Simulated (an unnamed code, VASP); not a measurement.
## Two plane-wave programs on C

File INCAR:

```
PREC = Accurate ; ENCUT = 1000
EDIFF = 1E-8 ; ISMEAR = -1
SIGMA = 0.08 ; LREAL = F
LASPH = T ; NELM = 120
ALGO = Normal ; ISIF = 2
LWAVE = F ; LCHARG = F
GGA = PS ; LEFG = T
NBANDS = 11 ; GGA_COMPAT = F
```

File KPOINTS:

```
regular mesh
0
Gamma
  20 20 20
```

The input POSCAR:

```
C
1.0
    0.0000000000      1.7834000000      1.7834000000
    1.7834000000      0.0000000000      1.7834000000
    1.7834000000      1.7834000000      0.0000000000
C
2
Direct
    0.5000000000      0.5000000000      0.5000000000
    0.7500000000      0.7500000000      0.7500000000
```

Input for the unnamed code:

```yaml
crystal:
  lattice:
    - [0.0, 1.7834, 1.7834]
    - [1.7834, 0.0, 1.7834]
    - [1.7834, 1.7834, 0.0]
  atoms:
    - { symbol: C, position: [0.5, 0.5, 0.5] }
    - { symbol: C, position: [0.75, 0.75, 0.75] }
kpoints:
  mp_grid: { grid: [20, 20, 20] }
  band_path:
    path:
      - [0.0, 0.0, 0.0]
      - [0.5, 0.0, 0.5]
      - [0.625, 0.25, 0.625]
      - [0.375, 0.375, 0.75]
      - [0.0, 0.0, 0.0]
      - [0.5, 0.5, 0.5]
      - [0.5, 0.25, 0.75]
      - [0.5, 0.0, 0.5]
    npoints: 5
scf:
  occupations: { method: fermi_dirac, width: 0.08 }
hamiltonian:
  xc: pbesol
  pseudopotentials: { kind: paw }
output:
  forces: true
  stress: true
  eigenvalues: true
  efg: { contact_densities: true }
```

Alike in both runs: task electric field gradients; functional PBEsol; k mesh 20 × 20 × 20; occupations fermi-dirac, width 0.08 eV; no spin polarisation.

```csv
,VASP,unnamed code
version,VASP 6.6.1,unnamed code
potentials or method,"VASP PAW PBE potentials, release 64 (C_h)","PAW with the unnamed code's default frozen-core files, scalar-relativistic"
plane-wave cutoff (eV),1000,420
valence electrons in the cell,8,8
```

|  | VASP | unnamed code | unnamed code less VASP |
| --- | --- | --- | --- |
| gap on the k mesh at the Fermi level (eV) | 4.02 | 4.02 | +0.001 |

VASP's potentials were made for PBE, not for PBEsol.
